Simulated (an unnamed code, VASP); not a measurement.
# Two plane-wave programs on O

Contents of INCAR:

```
PREC = Accurate
ENCUT = 520
EDIFF = 1E-6
ISMEAR = 0
SIGMA = 0.15
LREAL = False
LASPH = True
NELM = 100
ALGO = Normal
ISIF = 2
LWAVE = False
LCHARG = True
GGA = CA
LELF = True
LVHAR = True
NBANDS = 13
```

File KPOINTS:

```
Automatic mesh
0
Gamma
  22 22 22
```

POSCAR

```
O
1.0
    0.0000000000      1.5802589726      3.8973089989
    1.5700572504      0.0000000000      3.8973089989
    1.5700572504      1.5802589726      0.0000000000
O
2
Direct
    0.0808467867      0.0808467867      0.9191532133
    0.9191532133      0.9191532133      0.0808467867
```

Input for the unnamed code:

```yaml
crystal:
  lattice:
    - [0.0, 1.5802589726, 3.8973089989]
    - [1.5700572504, 0.0, 3.8973089989]
    - [1.5700572504, 1.5802589726, 0.0]
  atoms:
    - { symbol: O, position: [0.0808467867, 0.0808467867, 0.9191532133] }
    - { symbol: O, position: [0.9191532133, 0.9191532133, 0.0808467867] }
basis:
  ecutwfc: 520.0
kpoints:
  mp_grid: { grid: [22, 22, 22] }
hamiltonian:
  xc: lda
scf:
  occupations: { method: gaussian, width: 0.15 }
output:
  forces: true
  stress: true
  eigenvalues: true
```

Change from the starting cell: volume 9.670 Å^3 an atom, stretch along c over the lengths across it, relative to the relaxed cell 1.0837.

Alike in both runs: task single point; functional LDA; k mesh 22 × 22 × 22; occupations gaussian, width 0.15 eV; no spin polarisation.

|  | VASP | unnamed code |
| --- | --- | --- |
| version | VASP 6.6.1 | unnamed code |
| potentials or method | VASP PAW LDA potentials, release 64 (O) | scalar-relativistic, plane waves, PAW |
| plane-wave cutoff (eV) | 520 | 520 |
| valence electrons in the cell | 12 | 12 |

|  | VASP | unnamed code | unnamed code less VASP |
| --- | --- | --- | --- |
| gap on the k mesh at the Fermi level (eV) | none | none | - |
| pressure (GPa) | -5.8 | -9.5 | -3.68 |
| traceless stress, the component that is largest in VASP (GPa) | -26.19 | -33.84 | -7.646 |
| rms of the force components (eV/Å) | 1.681 | 2.337 | +0.6563 |

LDA's correlation is that of Perdew and Zunger in VASP and of Perdew and Wang (1992) in the unnamed code. Atom by atom the forces differ by 0.656 eV/Å (rms over components). A gap of «none» marks a metal or a gap that the smearing closes.

Noted on VASP's run: spin is off for a triplet molecule.

How long it took:

|  | unnamed code | VASP |
| --- | --- | --- |
| wall time | 21 s | not given |
| run on | 1 thread | 1 core |
| processor | AMD EPYC 7R43 (Zen 3) | Intel Xeon 6975P-C (Granite Rapids) |
| launch command | `dft run input.yaml --threads 1 --pin off --max-ram 2048MiB --backend cpu --events-out ev --progress --plain --runs-dir out` | `mpirun -np 1 vasp_std > vasp.out` |

Each run was timed once on a shared host, so it is rough. A time includes anything else that the run computed. The unnamed code was a development build.
